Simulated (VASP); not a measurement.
Runs of VASP 6.6.1 on SiO2. The cells are those of the table. 

| cell | gap on the mesh (eV) | pressure (GPa) | largest force (eV/Å) |
| --- | --- | --- | --- |
| a = 4.487, b = 5.078, c = 5.423 Å, angles 90.0, 90.0, 133.6°, 9 atoms | 5.86 | 78.6 | 27.17 |
| a = 4.697, b = 5.103, c = 5.423 Å, angles 90.0, 90.0, 128.8°, 9 atoms | 5.97 | 29.5 | 11.48 |
| a = 4.729, b = 5.323, c = 5.423 Å, angles 90.0, 90.0, 132.9°, 9 atoms | 5.25 | (c) | 18.82 |
| a = 4.209, b = 4.612, c = 5.423 Å, angles 90.0, 90.0, 129.8°, 9 atoms | 7.00 | (a) | 25.36 |
| a = 4.453, b = 4.858, c = 5.423 Å, angles 90.0, 90.0, 129.2°, 9 atoms | (b) | 67.9 | 17.00 |

Alike in all rows: task single point; level PBE+D3(BJ); potentials or basis VASP PAW PBE potentials, release 64 (Si, O); no spin polarisation; k mesh 6 × 6 × 4; cutoff (eV) 600; smearing gaussian 0.05 eV.

**Question.** Fill in the values left out.

**Answer.** (a) 125.3; (b) 6.60; (c) 37.2.

Caveats: forces of over 1 eV/Å act on the atoms, so gaps and moduli don't describe the material at rest; the stress differs along the axes, from 70 to 87 GPa (at least some runs); the stress differs along the axes, from 25 to 33 GPa (at least some runs); the stress differs along the axes, from 34 to 41 GPa (at least some runs); the stress differs along the axes, from 108 to 136 GPa (at least some runs); the stress differs along the axes, from 57 to 75 GPa (at least some runs).

A k mesh can miss the band edges.

Cost: 5 timed runs behind this (PBE+D3(BJ) single point; inputs of 9 atoms) took 3.2 to 7.5 min of wall time each (median 4.4 min), on one MPI rank of virtual AMD Turin. Launch command: `mpirun -np 1 vasp_std > vasp.out`. The hosts were shared, so the times are rough.
